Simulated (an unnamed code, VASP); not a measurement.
**BN in VASP and in the unnamed code**

```xyz
2
Lattice="2.3680 0.0000 0.0000 -1.1840 2.0507 0.0000 0.0000 0.0000 28.0000" Properties=species:S:1:pos:R:3 pbc="T T T"
B     0.0000    1.3672   14.1430
N     1.1840    0.6836   13.8570
```

Alike in both runs: task single point; functional PBE; dispersion D3(BJ); k mesh 12 × 12 × 1; occupations gaussian, width 0.02 eV; no spin polarisation.

```csv
,VASP,unnamed code
version,VASP 6.6.1,unnamed code
potentials or method,"VASP PAW PBE potentials, release 64 (B, N), cutoff 520 eV","scalar-relativistic, plane waves, PAW"
valence electrons in the cell,8,8
```

```tsv
	VASP	unnamed code	unnamed code less VASP
gap on the k mesh at the Fermi level (eV)	3.31	3.32	+0.012
least direct gap on the mesh (eV)	3.70	3.70	+0.005
rms of the force components (eV/Å)	2.183	2.180	-0.0033
```

Atom by atom the forces differ by 0.003 eV/Å (rms over components).

How long it took:

|  | VASP | unnamed code |
| --- | --- | --- |
| wall time | not given | 4.2 s |
| run on | 1 core | 1 thread |
| processor | AMD EPYC 7R13 (Zen 3) | Arm Neoverse V2 |
| launch command | `mpirun -np 1 vasp_std > vasp.out` | `dft run input.yaml --threads 1 --pin off --max-ram 3072MiB --backend cpu --events-out ev --progress --plain --runs-dir out` |

Each run was timed once on a shared host, so it is rough. A time includes anything else that the run computed. The unnamed code was a development build. These times show the scale of the cost.
